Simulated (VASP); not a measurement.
# Be (Im-3m) in VASP: further runs, part 2 of 3

VASP 6.6.1.

## Step 3: Electric field gradients, PBE (7.66 Å³/atom)

This run uses another cell than the first one, of 7.66 Å³/atom.

INCAR

```
SYSTEM = Be
ALGO = Normal
EDIFF = 1E-8
ENCUT = 520
GGA = PE
GGA_COMPAT = .FALSE.
ISIF = 2
ISMEAR = -1
LASPH = .TRUE.
LCHARG = .FALSE.
LEFG = .TRUE.
LREAL = .FALSE.
LWAVE = .FALSE.
NBANDS = 7
NELM = 120
PREC = Accurate
SIGMA = 0.05
```

KPOINTS

```
k-points
0
G
  20 20 20
  0 0 0
```

POSCAR

```
Be
1.0
   -1.2416767082      1.2416767082      1.2416767082
    1.2416767082     -1.2416767082      1.2416767082
    1.2416767082      1.2416767082     -1.2416767082
Be
1
Direct
    0.0000000000      0.0000000000      0.0000000000
```

Potentials or basis: VASP PAW PBE potentials, release 64 (Be).

Run with:

```
$ cat potpaw_PBE.64/Be/POTCAR > POTCAR
$ mpirun -np 1 vasp_std > vasp.out
```

OUTCAR:

```text
SYSTEM = Be
   EDIFF = 1E-8
   ENCUT = 520
   GGA = PE
   ISIF = 2
   ISMEAR = -1
   LASPH = .TRUE.
   LREAL = .FALSE.
   NELM = 120
   PREC = Accurate

 ion  position               nearest neighbor table
   1  0.000  0.000  0.000-

  LATTYP: Found a body centered cubic cell.
 ALAT       =     2.4833534164

  Lattice vectors:

 A1 = (  -1.2416767082,   1.2416767082,   1.2416767082)
 A2 = (   1.2416767082,  -1.2416767082,   1.2416767082)
 A3 = (   1.2416767082,   1.2416767082,  -1.2416767082)

Analysis of symmetry for initial positions (statically):
=====================================================================
 Subroutine PRICEL returns:
 Original cell was already a primitive cell.

 Routine SETGRP: Setting up the symmetry group for a
 body centered cubic supercell.

 Subroutine GETGRP returns: Found 48 space group operations
 (whereof 48 operations were pure point group operations)
 out of a pool of 48 trial point group operations.

The static configuration has the point symmetry O_h .

Analysis of symmetry for dynamics (positions and initial velocities):
=====================================================================
 Subroutine PRICEL returns:
 Original cell was already a primitive cell.

 Routine SETGRP: Setting up the symmetry group for a
 body centered cubic supercell.

 Subroutine GETGRP returns: Found 48 space group operations
 (whereof 48 operations were pure point group operations)
 out of a pool of 48 trial point group operations.

The dynamic configuration has the point symmetry O_h .

 Subroutine INISYM returns: Found 48 space group operations
 (whereof 48 operations are pure point group operations),
 and found     1 'primitive' translations

----------------------------------------------------------------------------------------

                                     Primitive cell

  volume of cell :       7.6575

  direct lattice vectors                    reciprocal lattice vectors
    -1.241676708  1.241676708  1.241676708     0.000000000  0.402681307  0.402681307
     1.241676708 -1.241676708  1.241676708     0.402681307  0.000000000  0.402681307
     1.241676708  1.241676708 -1.241676708     0.402681307  0.402681307  0.000000000

  length of vectors
     2.150647145  2.150647145  2.150647145     0.569477366  0.569477366  0.569477366

  position of ions in fractional coordinates (direct lattice)
     0.000000000  0.000000000  0.000000000

  ion indices of the primitive-cell ions
   primitive index   ion index
                 1           1

----------------------------------------------------------------------------------------

 KPOINTS: k-points

Automatic generation of k-mesh.
 Grid dimensions read from file:
 generate k-points for:   20   20   20

 Generating k-lattice:

[... 64 lines left out ...]
   NSW    =      0    number of steps for IOM
   IBRION =     -1    ionic relax: 0-MD 1-quasi-New 2-CG
   NFREE  =      0    steps in history (QN), initial steepest desc. (CG)
   ISIF   =      2    stress and relaxation
   ISYM   =      2    0-nonsym 1-usesym 2-fastsym
   POTIM  = 0.5000    time-step for ionic-motion
   TEBEG  =    0.0;   TEEND  =   0.0 temperature during run
   PSTRESS=    0.0 pullay stress
   NELECT =       2.0000    total number of electrons
   NUPDOWN=      -1.0000    fix difference up-down
   EMIN   =  10.00;   EMAX   =-10.00  energy-range for DOS
   EFERMI =   0.00;   METHOD = LEGACY
   ISMEAR =    -1;   SIGMA  =   0.05  broadening in eV -4-tet -1-fermi 0-gaus
   EFERMI_NEDOS =   21; number of points for ismear=-14 and -15
   IALGO  =     38    algorithm
   IMIX   =      4    mixing-type and parameters
     AMIX     =   0.40;   BMIX     =  1.00
     AMIX_MAG =   1.60;   BMIX_MAG =  1.00
  volume/ion in A,a.u.               =       7.66        51.68
  Fermi-wavevector in a.u.,A,eV,Ry     =   1.046461  1.977524 14.899471  1.095080
  Thomas-Fermi vector in A             =   2.181300
   LORBIT       =      0    0 simple, 1 ext, 2 COOP (PROOUT), +10 PAW based schemes
   GGA     = PE    functional components
   LHFCALC =     F    Hartree Fock is set to
   AEXX    =    0.0000 exact exchange contribution
   IVDW    =     0    specifies the selected vdW correction
   LEPSILON=     F    determine dielectric tensor
   LRPA    =     F    only Hartree local field effects (RPA)
 non-spin polarized calculation
  energy-cutoff  :      520.00
  volume of cell :        7.66
 maximum number of plane-waves:       236
   NGX =  7   NGY =  7   NGZ =  7

 number of electron       2.0000000 magnetization

 Free energy of the ion-electron system (eV)
  ---------------------------------------------------
  ext. energy  EPLUGINS =         0.00000000
  ---------------------------------------------------
  free energy    TOTEN  =        -3.66667273 eV

  energy without entropy =       -3.66557028  energy(sigma->0) =       -3.66612150

 E-fermi :   8.1570     XC(G=0): -10.7177

 val. band max:        8.1370745577   @ k =  -0.3500  -0.4000   0.0500
 cond. band min:       8.1719741245   @ k =   0.3000   0.2500   0.1500
 fundamental gap:      0.0348995668
 Fermi energy:         8.1569632744

 k-point     1 :       0.0000    0.0000    0.0000
  band No.  band energies     occupation
      1      -4.2386      2.00000
      2      27.9464      0.00000
      3      27.9464      0.00000
      4      27.9464      0.00000
      5      39.4090      0.00000
      6      39.4090      0.00000
      7      39.4090      0.00000
[... 221 lines left out ...]
 k-point    24 :       0.2500    0.1000    0.0000
  band No.  band energies     occupation
      1      -0.7894      2.00000
      2      15.9011      0.00000
      3      20.9189      0.00000
      4      23.7474      0.00000
      5      33.2494      0.00000
      6      34.2329      0.00000
      7      41.2000      0.00000

 [... further k-points ...]

------------------------ aborting loop because EDIFF is reached ----------------------------------------

  FORCE on cell =-STRESS in cart. coord.  units (eV):
  Direction    XX          YY          ZZ          XY          YZ          ZX
  --------------------------------------------------------------------------------------
  -------------------------------------------------------------------------------------
  Total        0.1338003      0.1338003      0.1338003      0.0000000     -0.0000000      0.0000000
  in kB       27.9950945     27.9950945     27.9950945      0.0000000     -0.0000000      0.0000000
  external PRESSURE =      27.9950945 kB  Pullay stress =       0.0000000 kB

 VOLUME and BASIS-vectors are now :
 -----------------------------------------------------------------------------
  energy-cutoff  :      520.00
  volume of cell :        7.66
      direct lattice vectors                 reciprocal lattice vectors
    -1.241676708  1.241676708  1.241676708     0.000000000  0.402681307  0.402681307
     1.241676708 -1.241676708  1.241676708     0.402681307  0.000000000  0.402681307
     1.241676708  1.241676708 -1.241676708     0.402681307  0.402681307  0.000000000

 POSITION                                       TOTAL-FORCE (eV/Angst)
 -----------------------------------------------------------------------------------
      0.00000      0.00000      0.00000         0.000000      0.000000      0.000000
 -----------------------------------------------------------------------------------
    total drift:                               -0.000000     -0.000000      0.000000

  FREE ENERGIE OF THE ION-ELECTRON SYSTEM (eV)
  ---------------------------------------------------
  free  energy   TOTEN  =        -3.6666727287 eV

  energy  without entropy=       -3.6655702758  energy(sigma->0) =       -3.66612150

 Electric field gradients (V/A^2)
---------------------------------------------------------------------
 ion       V_xx      V_yy      V_zz      V_xy      V_xz      V_yz
---------------------------------------------------------------------
   1       0.000    -0.000    -0.000    -0.000    -0.000    -0.000
---------------------------------------------------------------------

 Electric field gradients after diagonalization (V/A^2)
 (convention: |V_zz| > |V_xx| > |V_yy|)
----------------------------------------------------------------------
 ion       V_xx      V_yy      V_zz     asymmetry (V_yy - V_xx)/ V_zz
----------------------------------------------------------------------
   1       0.000     0.000    -0.000       0.000
----------------------------------------------------------------------

           NMR quadrupolar parameters

 Cq : quadrupolar parameter    Cq=e*Q*V_zz/h
 eta: asymmetry parameters     (V_yy - V_xx)/ V_zz
 Q  : nuclear electric quadrupole moment in mb (millibarn)
----------------------------------------------------------------------
 ion       Cq(MHz)       eta       Q (mb)
----------------------------------------------------------------------
   1      -0.000       0.000       1.000
----------------------------------------------------------------------
```

OSZICAR:

```text
N       E                     dE             d eps       ncg     rms          rms(c)
DAV:   1    -0.249246725188E+01   -0.24925E+01   -0.11049E+03  3850   0.229E+02
DAV:   2    -0.369724295565E+01   -0.12048E+01   -0.11600E+01  4991   0.251E+01
DAV:   3    -0.369890008572E+01   -0.16571E-02   -0.16568E-02  3913   0.836E-01
DAV:   4    -0.369890037865E+01   -0.29292E-06   -0.29255E-06  5523   0.117E-02
DAV:   5    -0.369890037896E+01   -0.31228E-09   -0.47147E-10  3955   0.580E-05    0.803E-01
DAV:   6    -0.367563998042E+01    0.23260E-01   -0.27495E-03  3941   0.515E-01    0.495E-01
DAV:   7    -0.366669395644E+01    0.89460E-02   -0.26628E-03  3836   0.534E-01    0.187E-02
DAV:   8    -0.366667264586E+01    0.21311E-04   -0.78671E-06  4081   0.240E-02    0.720E-03
DAV:   9    -0.366667279772E+01   -0.15186E-06   -0.10486E-06  4326   0.724E-03    0.374E-04
DAV:  10    -0.366667281333E+01   -0.15610E-07   -0.11835E-09  4081   0.332E-04    0.164E-04
DAV:  11    -0.366667273055E+01    0.82779E-07   -0.22276E-09  3052   0.448E-04    0.394E-06
DAV:  12    -0.366667272874E+01    0.18117E-08   -0.32747E-11  1953   0.350E-05
   1 F= -.36666727E+01 E0= -.36661215E+01  d E =-.110245E-02
```

It took 10 s on 1 thread of Intel Xeon Platinum 8259CL at 2.50GHz (Skylake/Cascade Lake), shared host; peak memory 0.11 GiB.

What came out:

```
Free energy                             : -3.6667 eV
Pressure                                : 2.8 GPa
Band gap on the k mesh                  : zero (bands 1 and 2 overlap by 5.38 eV)
Largest electric field gradient by atom : under 0.05 V/Å² on every atom
```

Levels at points of the mesh, in eV from the Fermi level:
```
           k point  band 1  band 2  band 3  band 4  band 5  band 6
(0.00, 0.00, 0.00)  -12.40   19.79   19.79   19.79   31.25   31.25
(0.50, 0.00, 0.00)   -5.32    0.46   12.52   15.77   20.73   26.79
(0.50, 0.50, 0.50)    4.06    4.06    4.06    9.94    9.94   18.94
```

## Step 4: Electric field gradients, PBE

This run uses another cell than the first one, of 7.81 Å³/atom.

INCAR

```
PREC     = Accurate       # precision mode
ENCUT    = 520            # plane-wave cutoff, eV
EDIFF    = 1E-8           # SCF threshold, eV
ISMEAR   = -1             # smearing method
SIGMA    = 0.05           # smearing width, eV
LREAL    = False          # projectors in reciprocal space
LASPH    = True           # aspherical terms in the spheres
NELM     = 120            # most SCF steps
ALGO     = Normal         # electronic algorithm
ISIF     = 2              # what is computed and relaxed
LWAVE    = False          # write WAVECAR
LCHARG   = False          # write CHGCAR
GGA      = PE             # functional
LEFG     = True         
NBANDS   = 7              # bands
GGA_COMPAT= False
```

KPOINTS

```
Automatic mesh
0
Gamma
  20 20 20
```

POSCAR

```
Be
1.0
   -1.2500666702      1.2500666702      1.2500666702
    1.2500666702     -1.2500666702      1.2500666702
    1.2500666702      1.2500666702     -1.2500666702
Be
1
Direct
    0.0000000000      0.0000000000      0.0000000000
```

Potentials or basis: VASP PAW PBE potentials, release 64 (Be).

Run with:

```
$ cat potpaw_PBE.64/Be/POTCAR > POTCAR
$ mpirun -np 1 vasp_std > vasp.out
```

OUTCAR:

```text
PREC = Accurate
   ENCUT = 520
   EDIFF = 1E-8
   ISMEAR = -1
   LREAL = False
   LASPH = True
   NELM = 120
   ISIF = 2
   GGA = PE

 ion  position               nearest neighbor table
   1  0.000  0.000  0.000-

  LATTYP: Found a body centered cubic cell.
 ALAT       =     2.5001333404

  Lattice vectors:

 A1 = (  -1.2500666702,   1.2500666702,   1.2500666702)
 A2 = (   1.2500666702,  -1.2500666702,   1.2500666702)
 A3 = (   1.2500666702,   1.2500666702,  -1.2500666702)

Analysis of symmetry for initial positions (statically):
=====================================================================
 Subroutine PRICEL returns:
 Original cell was already a primitive cell.

 Routine SETGRP: Setting up the symmetry group for a
 body centered cubic supercell.

 Subroutine GETGRP returns: Found 48 space group operations
 (whereof 48 operations were pure point group operations)
 out of a pool of 48 trial point group operations.

The static configuration has the point symmetry O_h .

Analysis of symmetry for dynamics (positions and initial velocities):
=====================================================================
 Subroutine PRICEL returns:
 Original cell was already a primitive cell.

 Routine SETGRP: Setting up the symmetry group for a
 body centered cubic supercell.

 Subroutine GETGRP returns: Found 48 space group operations
 (whereof 48 operations were pure point group operations)
 out of a pool of 48 trial point group operations.

The dynamic configuration has the point symmetry O_h .

 Subroutine INISYM returns: Found 48 space group operations
[... 149 lines left out ...]
 k-point     1 :       0.0000    0.0000    0.0000
  band No.  band energies     occupation
      1      -4.2949      2.00000
      2      27.4430      0.00000
      3      27.4430      0.00000
      4      27.4430      0.00000
      5      38.8284      0.00000
      6      38.8284      0.00000
      7      38.8284      0.00000
[... 221 lines left out ...]
 k-point    24 :       0.2500    0.1000   -0.0000
  band No.  band energies     occupation
      1      -0.8715      2.00000
      2      15.5984      0.00000
      3      20.5314      0.00000
      4      23.3345      0.00000
      5      32.7319      0.00000
      6      33.6890      0.00000
      7      40.5793      0.00000

 [... further k-points ...]

------------------------ aborting loop because EDIFF is reached ----------------------------------------

  FORCE on cell =-STRESS in cart. coord.  units (eV):
  Direction    XX          YY          ZZ          XY          YZ          ZX
  --------------------------------------------------------------------------------------
  -------------------------------------------------------------------------------------
  Total        0.0092643      0.0092643      0.0092643      0.0000000     -0.0000000      0.0000000
  in kB        1.8996057      1.8996057      1.8996057      0.0000000     -0.0000000      0.0000000
  external PRESSURE =       1.8996057 kB  Pullay stress =       0.0000000 kB

 VOLUME and BASIS-vectors are now :
 -----------------------------------------------------------------------------
  energy-cutoff  :      520.00
  volume of cell :        7.81
      direct lattice vectors                 reciprocal lattice vectors
    -1.250066670  1.250066670  1.250066670     0.000000000  0.399978667  0.399978667
     1.250066670 -1.250066670  1.250066670     0.399978667  0.000000000  0.399978667
     1.250066670  1.250066670 -1.250066670     0.399978667  0.399978667  0.000000000

 POSITION                                       TOTAL-FORCE (eV/Angst)
 -----------------------------------------------------------------------------------
      0.00000      0.00000      0.00000         0.000000      0.000000      0.000000
 -----------------------------------------------------------------------------------
    total drift:                                0.000000     -0.000000      0.000000

  FREE ENERGIE OF THE ION-ELECTRON SYSTEM (eV)
  ---------------------------------------------------
  free  energy   TOTEN  =        -3.6681127467 eV

  energy  without entropy=       -3.6669948225  energy(sigma->0) =       -3.66755378

 Electric field gradients (V/A^2)
---------------------------------------------------------------------
 ion       V_xx      V_yy      V_zz      V_xy      V_xz      V_yz
---------------------------------------------------------------------
   1       0.000    -0.000    -0.000    -0.000    -0.000    -0.000
---------------------------------------------------------------------

 Electric field gradients after diagonalization (V/A^2)
 (convention: |V_zz| > |V_xx| > |V_yy|)
----------------------------------------------------------------------
 ion       V_xx      V_yy      V_zz     asymmetry (V_yy - V_xx)/ V_zz
----------------------------------------------------------------------
   1       0.000     0.000    -0.000       0.000
----------------------------------------------------------------------

           NMR quadrupolar parameters

 Cq : quadrupolar parameter    Cq=e*Q*V_zz/h
 eta: asymmetry parameters     (V_yy - V_xx)/ V_zz
 Q  : nuclear electric quadrupole moment in mb (millibarn)
----------------------------------------------------------------------
 ion       Cq(MHz)       eta       Q (mb)
----------------------------------------------------------------------
   1      -0.000       0.000       1.000
----------------------------------------------------------------------
```

Run time: 8 s. Hardware: 1 thread of Intel Xeon Platinum 8259CL at 2.50GHz (Skylake/Cascade Lake), shared host; peak memory 0.12 GiB.

Results:

- Free energy: -3.6681 eV
- Pressure: 0.2 GPa
- Band gap on the k mesh: zero (bands 1 and 2 overlap by 5.29 eV)
- Largest electric field gradient by atom: under 0.05 V/Å² on every atom

Levels at points of the mesh, in eV from the Fermi level:
| k point | band 1 | band 2 | band 3 | band 4 | band 5 | band 6 |
| --- | --- | --- | --- | --- | --- | --- |
| (0.00, 0.00, 0.00) | -12.28 | 19.46 | 19.46 | 19.46 | 30.85 | 30.85 |
| (0.50, 0.00, 0.00) | -5.24 | 0.40 | 12.32 | 15.53 | 20.47 | 26.36 |
| (0.50, 0.50, 0.50) | 3.99 | 3.99 | 3.99 | 9.84 | 9.84 | 18.49 |

(Continued in part 3 of 3.)

The gap in the log of VASP goes by the Fermi energy; the results here count the filled bands.